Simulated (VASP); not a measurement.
# Be (P6/mmm) in VASP: notebook

Be is run at these levels: r2SCAN; tasks: single point.

All numbers are computed with VASP 6.6.1; they aren't measurements. Logs are shortened: lines on timing, memory, paths and dates and some standing lists are left out, and cuts for length are marked.

## Step 1: The cell of the first run

The structure is hexagonal, space group P6/mmm (No. 191). Conventional cell: a = 3.522 Å, b = 3.522 Å, c = 2.163 Å, α = 90.00°, β = 90.00°, γ = 120.00°. Be (site symmetry 6/mmm) has 14 Be at 2.16 to 2.30 Å within 2.9 Å. Be (site symmetry -6m2) has 11 Be at 2.03 to 2.30 Å within 2.7 Å.

This isn't the form of Be at room conditions, which is hcp.

## Step 2: Single point, r2SCAN (7.75 Å³/atom)

File POSCAR:

```
Be
1.0
    3.5224415289      0.0000000000      0.0000000000
   -1.7612207644      3.0505238474      0.0000000000
    0.0000000000      0.0000000000      2.1629863443
Be
3
Direct
    1.0000000000      1.0000000000      1.0000000000
    0.3333333333      0.6666666667      0.5000000000
    0.6666666667      0.3333333333      0.5000000000
```

File INCAR.step1:

```
PREC = Accurate ; ENCUT = 520
ISMEAR = -1 ; SIGMA = 0.1
LREAL = F ; LASPH = T
NELM = 60 ; NBANDS = 10
GGA = PE ; ALGO = Normal
EDIFF = 1E-4 ; LWAVE = T
LCHARG = F
```

File INCAR.step2:

```
PREC = Accurate ; ENCUT = 520
EDIFF = 1E-6 ; ISMEAR = -1
SIGMA = 0.1 ; LREAL = F
LASPH = T ; NELM = 60
ALGO = Normal ; ISIF = 2
LWAVE = F ; LCHARG = F
METAGGA = R2SCAN ; LMIXTAU = T
NBANDS = 10 ; ISTART = 1
```

File KPOINTS:

```
Automatic mesh
0
Gamma
  11 11 16
```

Potentials or basis: VASP PAW PBE potentials, release 64 (Be).

Command:

```
$ cat potpaw_PBE.64/Be/POTCAR > POTCAR
$ cp INCAR.step1 INCAR
$ mpirun -np 1 vasp_std > vasp.out
$ cp INCAR.step2 INCAR
$ mpirun -np 1 vasp_std > vasp.out
```

OUTCAR:

```text
PREC = Accurate
   ENCUT = 520
   EDIFF = 1E-6
   ISMEAR = -1
   LREAL = F
   LASPH = T
   NELM = 60
   ISIF = 2
   METAGGA = R2SCAN
   ISTART = 1

 ion  position               nearest neighbor table
   1  0.000  0.000  0.000-   2 2.30   3 2.30   2 2.30   3 2.30   2 2.30   2 2.30   3 2.30   3 2.30
                             3 2.30   3 2.30   2 2.30   2 2.30
   2  0.333  0.667  0.500-   3 2.03   3 2.03   3 2.03   1 2.30   1 2.30   1 2.30   1 2.30   1 2.30
                             1 2.30
   3  0.667  0.333  0.500-   2 2.03   2 2.03   2 2.03   1 2.30   1 2.30   1 2.30   1 2.30   1 2.30
                             1 2.30

  LATTYP: Found a hexagonal cell.
 ALAT       =     3.5224415289
 C/A-ratio  =     0.6140588358

  Lattice vectors:

 A1 = (   3.5224415289,   0.0000000000,   0.0000000000)
 A2 = (  -1.7612207644,   3.0505238474,   0.0000000000)
 A3 = (   0.0000000000,   0.0000000000,   2.1629863443)

Analysis of symmetry for initial positions (statically):
=====================================================================
 Subroutine PRICEL returns:
 Original cell was already a primitive cell.

 Routine SETGRP: Setting up the symmetry group for a
 hexagonal supercell.

 Subroutine GETGRP returns: Found 24 space group operations
 (whereof 24 operations were pure point group operations)
 out of a pool of 24 trial point group operations.

The static configuration has the point symmetry D_6h.

Analysis of symmetry for dynamics (positions and initial velocities):
=====================================================================
 Subroutine PRICEL returns:
 Original cell was already a primitive cell.

 Routine SETGRP: Setting up the symmetry group for a
 hexagonal supercell.

 Subroutine GETGRP returns: Found 24 space group operations
 (whereof 24 operations were pure point group operations)
 out of a pool of 24 trial point group operations.

The dynamic configuration has the point symmetry D_6h.

 Subroutine INISYM returns: Found 24 space group operations
 (whereof 24 operations are pure point group operations),
 and found     1 'primitive' translations

----------------------------------------------------------------------------------------

                                     Primitive cell

  volume of cell :      23.2419

  direct lattice vectors                    reciprocal lattice vectors
     3.522441529  0.000000000  0.000000000     0.283893996  0.163906275  0.000000000
[... 89 lines left out ...]
   LREAL  =      F    real-space projection
[... 7 lines left out ...]
   TEBEG  =    0.0;   TEEND  =   0.0 temperature during run
   PSTRESS=    0.0 pullay stress
   NELECT =       6.0000    total number of electrons
   NUPDOWN=      -1.0000    fix difference up-down
   EMIN   =  10.00;   EMAX   =-10.00  energy-range for DOS
   EFERMI =   0.00;   METHOD = LEGACY
   ISMEAR =    -1;   SIGMA  =   0.10  broadening in eV -4-tet -1-fermi 0-gaus
   EFERMI_NEDOS =   21; number of points for ismear=-14 and -15
   IALGO  =     38    algorithm
   IMIX   =      4    mixing-type and parameters
     AMIX     =   0.40;   BMIX     =  1.00
     AMIX_MAG =   1.60;   BMIX_MAG =  1.00
  volume/ion in A,a.u.               =       7.75        52.28
  Fermi-wavevector in a.u.,A,eV,Ry     =   1.042400  1.969851 14.784072  1.086599
  Thomas-Fermi vector in A             =   2.177064
   LORBIT       =      0    0 simple, 1 ext, 2 COOP (PROOUT), +10 PAW based schemes
   METAGGA = R2SCAN    functional components
   LHFCALC =     F    Hartree Fock is set to
   AEXX    =    0.0000 exact exchange contribution
   IVDW    =     0    specifies the selected vdW correction
   LEPSILON=     F    determine dielectric tensor
   LRPA    =     F    only Hartree local field effects (RPA)
 non-spin polarized calculation
  energy-cutoff  :      520.00
  volume of cell :       23.24
 maximum number of plane-waves:       644
 NGX is ok and might be reduce to    28

 number of electron       6.0000000 magnetization

 Free energy of the ion-electron system (eV)
  ---------------------------------------------------
  ext. energy  EPLUGINS =         0.00000000
  ---------------------------------------------------
  free energy    TOTEN  =       -12.44259756 eV

  energy without entropy =      -12.42463046  energy(sigma->0) =      -12.43361401

 E-fermi :   7.9914     XC(G=0): -11.3324

 val. band max:        7.9600129206   @ k =   0.1818   0.0000   0.3750
 cond. band min:       7.9923727157   @ k =   0.0000   0.0000   0.1875
 fundamental gap:      0.0323597951
 Fermi energy:         7.9914112754

 k-point     1 :       0.0000    0.0000    0.0000
  band No.  band energies     occupation
      1      -5.0575      2.00000
      2       6.5918      2.00000
      3       6.5918      2.00000
      4       6.8324      1.99998
      5       6.8324      1.99998
      6      13.9870      0.00000
      7      14.2819      0.00000
      8      19.8167      0.00000
      9      29.4254      0.00000
     10      29.4855      0.00000
[... 287 lines left out ...]
 k-point    24 :       0.1818    0.0909    0.0625
  band No.  band energies     occupation
      1      -4.2218      2.00000
      2       2.5733      2.00000
      3       3.3581      2.00000
      4       9.4010      0.00000
      5      11.0068      0.00000
      6      16.3183      0.00000
      7      17.0128      0.00000
      8      20.0428      0.00000
      9      25.6981      0.00000
     10      27.0394      0.00000

 [... further k-points ...]

------------------------ aborting loop because EDIFF is reached ----------------------------------------

  FORCE on cell =-STRESS in cart. coord.  units (eV):
  Direction    XX          YY          ZZ          XY          YZ          ZX
  --------------------------------------------------------------------------------------
  -------------------------------------------------------------------------------------
  Total        0.8128549      0.8128549      0.6833793      0.0000000     -0.0000000      0.0000000
  in kB       56.0339993     56.0339993     47.1086224      0.0000000     -0.0000000      0.0000000
  external PRESSURE =      53.0588737 kB  Pullay stress =       0.0000000 kB

 VOLUME and BASIS-vectors are now :
 -----------------------------------------------------------------------------
  energy-cutoff  :      520.00
  volume of cell :       23.24
      direct lattice vectors                 reciprocal lattice vectors
     3.522441529  0.000000000  0.000000000     0.283893996  0.163906275  0.000000000
    -1.761220764  3.050523847  0.000000000     0.000000000  0.327812550  0.000000000
     0.000000000  0.000000000  2.162986344     0.000000000  0.000000000  0.462323769

 POSITION                                       TOTAL-FORCE (eV/Angst)
 -----------------------------------------------------------------------------------
      0.00000      0.00000      0.00000        -0.000000      0.000000      0.000000
     -0.00000      2.03368      1.08149        -0.000000      0.000000      0.000000
      1.76122      1.01684      1.08149         0.000000     -0.000000      0.000000
 -----------------------------------------------------------------------------------
    total drift:                                0.000000     -0.000000     -0.000000

  FREE ENERGIE OF THE ION-ELECTRON SYSTEM (eV)
  ---------------------------------------------------
  free  energy   TOTEN  =       -12.4425975615 eV

  energy  without entropy=      -12.4246304596  energy(sigma->0) =      -12.43361401
```

OUTCAR.step1:

```text
PREC = Accurate
   ENCUT = 520
   ISMEAR = -1
   LREAL = F
   LASPH = T
[... 540 lines left out ...]
      0.00000      0.00000      0.00000         0.000000      0.000000      0.000000
     -0.00000      2.03368      1.08149         0.000000      0.000000      0.000000
      1.76122      1.01684      1.08149        -0.000000     -0.000000      0.000000
 -----------------------------------------------------------------------------------
    total drift:                                0.000000     -0.000000     -0.000000

  FREE ENERGIE OF THE ION-ELECTRON SYSTEM (eV)
  ---------------------------------------------------
  free  energy   TOTEN  =       -10.7291202545 eV

  energy  without entropy=      -10.7100598560  energy(sigma->0) =      -10.71959006
```

Run time: 86 s. Hardware: 1 thread of Intel Xeon (Emerald Rapids), shared host; peak memory 0.15 GiB.

Results:

```yaml
Free_energy: -12.4426 eV
Pressure: 5.3 GPa
Band_gap_on_the_k_mesh: zero (bands 3 and 4 overlap by 5.37 eV)
```

Stress tensor (GPa, compression positive):
```
5.60 0.00 0.00
0.00 5.60 0.00
0.00 0.00 4.71
```

Caveat: the cell stands under pressure; the PAW data sets were made with another functional, which shifts forces and pressure a little.

## Step 3: Single point, r2SCAN (9.04 Å³/atom)

This run uses another cell than the first one, of 9.04 Å³/atom.

File POSCAR:

```
Be
1.0
    3.7081678930      0.0000000000      0.0000000000
   -1.8540839465      3.2113675969      0.0000000000
    0.0000000000      0.0000000000      2.2770332592
Be
3
Direct
    1.0000000000      1.0000000000      1.0000000000
    0.3333333333      0.6666666667      0.5000000000
    0.6666666667      0.3333333333      0.5000000000
```

File INCAR.step1:

```
SYSTEM = Be
PREC = Accurate
ENCUT = 520
ISMEAR = -1
SIGMA = 0.1
LREAL = .False.
LASPH = .True.
NELM = 60
NBANDS = 10
GGA = PE
ALGO = Normal
EDIFF = 1E-4
LWAVE = .True.
LCHARG = .False.
```

File INCAR.step2:

```
SYSTEM = Be
PREC = Accurate
ENCUT = 520
EDIFF = 1E-6
ISMEAR = -1
SIGMA = 0.1
LREAL = .False.
LASPH = .True.
NELM = 60
ALGO = Normal
ISIF = 2
LWAVE = .False.
LCHARG = .True.
METAGGA = R2SCAN
LMIXTAU = .True.
LELF = .True.
LVHAR = .True.
NBANDS = 10
ISTART = 1
```

File KPOINTS:

```
Automatic mesh
0
Gamma
  11 11 16
  0 0 0
```

Potentials or basis: VASP PAW PBE potentials, release 64 (Be).

Command:

```
$ cat potpaw_PBE.64/Be/POTCAR > POTCAR
$ cp INCAR.step1 INCAR
$ mpirun -np 1 vasp_std > vasp.out
$ cp INCAR.step2 INCAR
$ mpirun -np 1 vasp_std > vasp.out
```

OUTCAR:

```text
SYSTEM = Be
   PREC = Accurate
   ENCUT = 520
   EDIFF = 1E-6
   ISMEAR = -1
   LREAL = .False.
   LASPH = .True.
   NELM = 60
   ISIF = 2
   METAGGA = R2SCAN
   ISTART = 1

 ion  position               nearest neighbor table
   1  0.000  0.000  0.000-
   2  0.333  0.667  0.500-   3 2.14   3 2.14   3 2.14
   3  0.667  0.333  0.500-   2 2.14   2 2.14   2 2.14

  LATTYP: Found a hexagonal cell.
 ALAT       =     3.7081678930
 C/A-ratio  =     0.6140588358

  Lattice vectors:
[... 503 lines left out ...]

  FORCE on cell =-STRESS in cart. coord.  units (eV):
  Direction    XX          YY          ZZ          XY          YZ          ZX
  --------------------------------------------------------------------------------------
  -------------------------------------------------------------------------------------
  Total       -2.0498964     -2.0498964     -1.4112579      0.0000000     -0.0000000      0.0000000
  in kB     -121.1221869   -121.1221869    -83.3869677      0.0000000     -0.0000000      0.0000000
  external PRESSURE =    -108.5437805 kB  Pullay stress =       0.0000000 kB

 VOLUME and BASIS-vectors are now :
 -----------------------------------------------------------------------------
  energy-cutoff  :      520.00
  volume of cell :       27.12
      direct lattice vectors                 reciprocal lattice vectors
     3.708167893  0.000000000  0.000000000     0.269674952  0.155696906  0.000000000
    -1.854083947  3.211367597  0.000000000     0.000000000  0.311393813  0.000000000
     0.000000000  0.000000000  2.277033259     0.000000000  0.000000000  0.439167937

 POSITION                                       TOTAL-FORCE (eV/Angst)
 -----------------------------------------------------------------------------------
      0.00000      0.00000      0.00000         0.000000      0.000000      0.000000
     -0.00000      2.14091      1.13852         0.000000      0.000000      0.000000
      1.85408      1.07046      1.13852        -0.000000      0.000000     -0.000000
 -----------------------------------------------------------------------------------
    total drift:                                0.000000     -0.000000     -0.000000

  FREE ENERGIE OF THE ION-ELECTRON SYSTEM (eV)
  ---------------------------------------------------
  free  energy   TOTEN  =       -12.3531921179 eV

  energy  without entropy=      -12.3320939121  energy(sigma->0) =      -12.34264301
```

OSZICAR.step1:

```text
N       E                     dE             d eps       ncg     rms          rms(c)
DAV:   1    -0.118850369668E+01   -0.11885E+01   -0.27556E+03  2880   0.500E+02
DAV:   2    -0.105177432411E+02   -0.93292E+01   -0.90005E+01  4154   0.781E+01
DAV:   3    -0.107062903028E+02   -0.18855E+00   -0.18697E+00  3788   0.762E+00
DAV:   4    -0.107067156592E+02   -0.42536E-03   -0.42519E-03  3770   0.396E-01
DAV:   5    -0.107067163304E+02   -0.67118E-06   -0.67211E-06  3598   0.140E-02    0.125E+00
DAV:   6    -0.106604313497E+02    0.46285E-01   -0.88022E-03  3590   0.732E-01    0.753E-01
DAV:   7    -0.106411655930E+02    0.19266E-01   -0.68255E-03  3520   0.660E-01    0.111E-01
DAV:   8    -0.106409079298E+02    0.25766E-03   -0.23261E-04  3518   0.893E-02    0.130E-02
DAV:   9    -0.106409069542E+02    0.97566E-06   -0.13795E-05  1952   0.229E-02
   1 F= -.10640907E+02 E0= -.10629934E+02  d E =-.219462E-01
```

Run time: 84 s. Hardware: 1 thread of AMD EPYC 7R13 (Zen 3), shared host; peak memory 0.12 GiB.

What came out:

```
Free energy            : -12.3532 eV
Pressure               : -10.9 GPa
Band gap on the k mesh : zero (bands 3 and 4 overlap by 4.75 eV)
```

Levels at points of the mesh, in eV from the Fermi level:
| k point | band 1 | band 2 | band 3 | band 4 | band 5 | band 6 | band 7 |
| --- | --- | --- | --- | --- | --- | --- | --- |
| (0.00, 0.00, 0.00) | -11.99 | -1.07 | -1.07 | -0.86 | -0.86 | 4.99 | 5.18 |
| (0.00, 0.00, 0.50) | -6.37 | -5.67 | 3.89 | 3.89 | 4.49 | 6.01 | 6.01 |

Caveat: the cell stands under tension; the PAW data sets were made with another functional, which shifts forces and pressure a little.

(Continued in part 2 of 2.)

The gap in the log of VASP goes by the Fermi energy; the results here count the filled bands.